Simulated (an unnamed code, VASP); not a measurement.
# GdB in VASP and in the unnamed code

```
CELL_PARAMETERS angstrom
0.00000 2.74570 2.74570
2.74570 0.00000 2.74570
2.74570 2.74570 0.00000
ATOMIC_POSITIONS crystal
Gd 0.50000 0.50000 0.50000
B 0.00000 0.00000 0.00000
```

Alike in both runs: task single point; functional PBE; k mesh 10 × 10 × 10; occupations gaussian, width 0.05 eV; collinear spin; Hubbard terms Gd f U = 6.0 eV.

|  | VASP | unnamed code |
| --- | --- | --- |
| version | VASP 6.6.1 | unnamed code |
| potentials or method | VASP PAW PBE potentials, release 64 (Gd, B) | scalar-relativistic, plane waves, PAW |
| plane-wave cutoff (eV) | 520 | 420 |
| valence electrons in the cell | 21 | 21 |

The unnamed code gave:

```
gap on the k mesh at the Fermi level (eV)                     : none
pressure (GPa)                                                : -2.7
net moment per atom (μB)                                      : 4.02
size of the moment on the site where the two differ most (μB) : 0.38
```

What did VASP give for the same quantities?

gap on the k mesh at the Fermi level (eV): none; pressure (GPa): -2.5; net moment per atom (μB): 4.02; size of the moment on the site where the two differ most (μB): 0.22.

Site moments also hang on the region over which each program counts them. The programs project onto different local orbitals, so the same U acts differently, and such runs can settle in different states. A gap of «none» marks a metal or a gap that the smearing closes. The unnamed code's warnings: filled band counts differ across k points.

Neither program's run includes spin-orbit coupling.

Time and hardware:

- unnamed code: 4.1 s of wall time on 2 threads of an Arm Neoverse V2, started by `dft run input.yaml --threads 2 --pin off --max-ram 2662MiB --backend cpu --events-out ev --progress --plain --runs-dir out`.

Each time is that of a single run on a shared host, so it is rough. A time includes anything else that the run computed. The unnamed code was a development build. These times show the scale of the cost.
